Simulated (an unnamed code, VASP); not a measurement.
## Ta4C3: VASP beside the unnamed code

Contents of POSCAR:

```
Ta4C3
1.0
    4.4247933843      0.0000000000      0.0000000000
    0.0000000000      4.4247933843      0.0000000000
    0.0000000000      0.0000000000      4.4247933843
Ta C
4 3
Direct
   -0.0067799776      0.5000000000      0.5000000000
    0.5018879185      0.0000000000      0.5000000000
    0.5018879185      0.5000000000      0.0000000000
    0.0027087036      0.0000000000      0.0000000000
    0.5009136918      0.0000000000      0.0000000000
    0.0017685601      0.5000000000      0.0000000000
    0.0017685601      0.0000000000      0.5000000000
```

Contents of INCAR.step1:

```
SYSTEM = Ta4C3
PREC = Accurate ; ENCUT = 520
ISMEAR = 0 ; SIGMA = 0.15
LREAL = .FALSE. ; LASPH = .TRUE.
NELM = 60 ; NBANDS = 37
GGA = PE ; ALGO = Normal
EDIFF = 1E-4 ; LWAVE = .TRUE.
LCHARG = .FALSE.
```

The input INCAR.step2:

```
SYSTEM = Ta4C3
PREC = Accurate ; ENCUT = 520
EDIFF = 1E-6 ; ISMEAR = 0
SIGMA = 0.15 ; LREAL = .FALSE.
LASPH = .TRUE. ; NELM = 60
ALGO = Normal ; ISIF = 2
LWAVE = .FALSE. ; LCHARG = .FALSE.
METAGGA = R2SCAN ; LMIXTAU = .TRUE.
NBANDS = 37 ; ISTART = 1
```

File KPOINTS:

```
regular mesh
0
G
  10 10 10
  0 0 0
```

Input for the unnamed code:

```yaml
crystal:
  lattice:
    - [4.4247933843, 0.0, 0.0]
    - [0.0, 4.4247933843, 0.0]
    - [0.0, 0.0, 4.4247933843]
  atoms:
    - { symbol: Ta, position: [-0.0067799776, 0.5, 0.5] }
    - { symbol: Ta, position: [0.5018879185, 0.0, 0.5] }
    - { symbol: Ta, position: [0.5018879185, 0.5, 0.0] }
    - { symbol: Ta, position: [0.0027087036, 0.0, 0.0] }
    - { symbol: C, position: [0.5009136918, 0.0, 0.0] }
    - { symbol: C, position: [0.0017685601, 0.5, 0.0] }
    - { symbol: C, position: [0.0017685601, 0.0, 0.5] }
basis:
  ecutwfc: 500
kpoints:
  mp_grid: { grid: [10, 10, 10] }
hamiltonian:
  xc: r2scan
scf:
  occupations: { method: gaussian, width: 0.15 }
output:
  forces: true
  stress: true
  eigenvalues: true
```

Change from the starting cell: mode 4 (104.0 1/cm) frozen in, largest displacement +0.030 Å.

Alike in both runs: task single point; functional r2SCAN; k mesh 10 × 10 × 10; occupations gaussian, width 0.15 eV; no spin polarisation.

|  | VASP | unnamed code |
| --- | --- | --- |
| version | VASP 6.6.1 | unnamed code |
| potentials or method | VASP PAW PBE potentials, release 64 (Ta_pv, C) | scalar-relativistic, plane waves, PAW |
| plane-wave cutoff (eV) | 520 | 500 |
| valence electrons in the cell | 56 | 64 |

|  | VASP | unnamed code | unnamed code less VASP |
| --- | --- | --- | --- |
| gap on the k mesh at the Fermi level (eV) | none | none | - |
| pressure (GPa) | 1.1 | 0.1 | -1.07 |
| rms of the force components (eV/Å) | 0.053 | 0.054 | +0.0005 |

VASP's potentials were made for PBE, not for r2SCAN. Atom by atom the forces differ by 0.001 eV/Å (rms over components). A gap of «none» marks a metal or a gap that the smearing closes. The functional is the same, so the differences come from potentials, cutoffs and numerics. VASP's potentials hold 56 valence electrons a cell and the unnamed code's 64, so a difference there can come from the potentials and not from the codes.

Neither program's run includes spin-orbit coupling.

How long it took:

- unnamed code: 48 s of wall time on 2 threads of an Intel Xeon Platinum 8259CL (Skylake/Cascade Lake), started by `dft run input.yaml --threads 2 --pin off --max-ram 5120MiB --backend cpu --events-out ev --progress --plain --runs-dir out`.

Each run was timed once on a shared host, so it is rough. A time includes anything else that the run computed. The unnamed code was a development build.
